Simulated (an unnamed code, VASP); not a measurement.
## One calculation of HfN, two programs

```
Hf N
1.0
     4.52548    0.00000    0.00000
     0.00000   -4.52548    0.00000
     0.00000    0.00000   -4.52548
Hf N
4 4
Direct
  0.00000 0.00000 0.00000
  0.50000 0.50000 0.00000
  0.50000 0.00000 0.50000
  0.00000 0.50000 0.50000
  0.50000 0.00000 0.00000
  0.00000 0.50000 0.00000
  0.00000 0.00000 0.50000
  0.50000 0.50000 0.50000
```

Alike in both runs: functional r2SCAN; k mesh 8 × 8 × 8; occupations gaussian, width 0.1 eV; no spin polarisation.

The unnamed code relaxed the structure, and its values are those at the end. VASP's run is a single point on that final structure, the one shown.

|  | VASP | unnamed code |
| --- | --- | --- |
| version | VASP 6.6.1 | unnamed code |
| potentials or method | VASP PAW PBE potentials, release 64 (Hf_pv, N) | scalar-relativistic, plane waves, PAW |
| plane-wave cutoff (eV) | 660 | 500 |
| valence electrons in the cell | 60 | 124 |

```tsv
	VASP	unnamed code	unnamed code less VASP
gap on the k mesh at the Fermi level (eV)	none	none	-
pressure (GPa)	-2.6	0.0	+2.65
```

VASP's potentials were made for PBE, not for r2SCAN. A gap of «none» marks a metal or a gap that the smearing closes. The functional is the same, so the differences come from potentials, cutoffs and numerics. VASP's potentials hold 60 valence electrons a cell and the unnamed code's 124, so a difference there can come from the potentials and not from the codes.

Spin-orbit coupling is off throughout.

Run times:

- unnamed code: 61 s of wall time on 1 thread of an Arm Neoverse V2, started by `dft run input.yaml --threads 1 --pin off --max-ram 2560MiB --backend cpu --events-out ev --progress --plain --runs-dir out`.

Each run was timed once on a shared host, so it is rough. The unnamed code's time covers its whole relaxation, of 2 steps. The unnamed code was a development build.
